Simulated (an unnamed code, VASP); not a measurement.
**One calculation of CoO, two programs**

```xyz
2
Lattice="0.0000 2.1356 2.1356 2.1356 0.0000 2.1356 2.1356 2.1356 0.0000" Properties=species:S:1:pos:R:3 pbc="T T T"
Co    0.0000    0.0000    0.0000
O     2.1356    2.1356    2.1356
```

Alike in both runs: functional PBE; k mesh 16 × 16 × 16; occupations gaussian, width 0.2 eV; collinear spin; Hubbard terms Co d U = 3.3 eV.

The unnamed code relaxed the structure, and its values are those at the end. VASP's run is a single point on that final structure, the one shown.

|  | VASP | unnamed code |
| --- | --- | --- |
| version | VASP 6.6.1 | unnamed code |
| potentials or method | VASP PAW PBE potentials, release 64 (Co, O) | scalar-relativistic, plane waves, PAW |
| plane-wave cutoff (eV) | 600 | 420 |
| valence electrons in the cell | 15 | 23 |

|  | VASP | unnamed code | unnamed code less VASP |
| --- | --- | --- | --- |
| gap on the k mesh at the Fermi level (eV) | none | none | - |
| pressure (GPa) | -3.0 | 0.0 | +2.97 |
| net moment per atom (μB) | 1.50 | 1.42 | -0.075 |
| size of the moment on the site where the two differ most (μB) | 2.73 | 2.50 | -0.229 |

Site moments also hang on the region over which each program counts them. The programs project onto different local orbitals, so the same U acts differently, and such runs can settle in different states. A gap of «none» marks a metal or a gap that the smearing closes. VASP's potentials hold 15 valence electrons a cell and the unnamed code's 23, so a difference there can come from the potentials and not from the codes. The unnamed code's warnings: filled band counts differ across k points.

Time and hardware:

- unnamed code: 5.6 s of wall time on 4 threads of an Intel Xeon 6975P-C (Granite Rapids), started by `dft run input.yaml --threads 4 --pin off --max-ram 10240MiB --backend cpu --events-out ev --progress --plain --runs-dir out`.

Each time is that of a single run on a host shared with other jobs, which can slow it. The unnamed code's time covers its whole relaxation, of 3 steps. The unnamed code was a development build. These times show the scale of the cost.
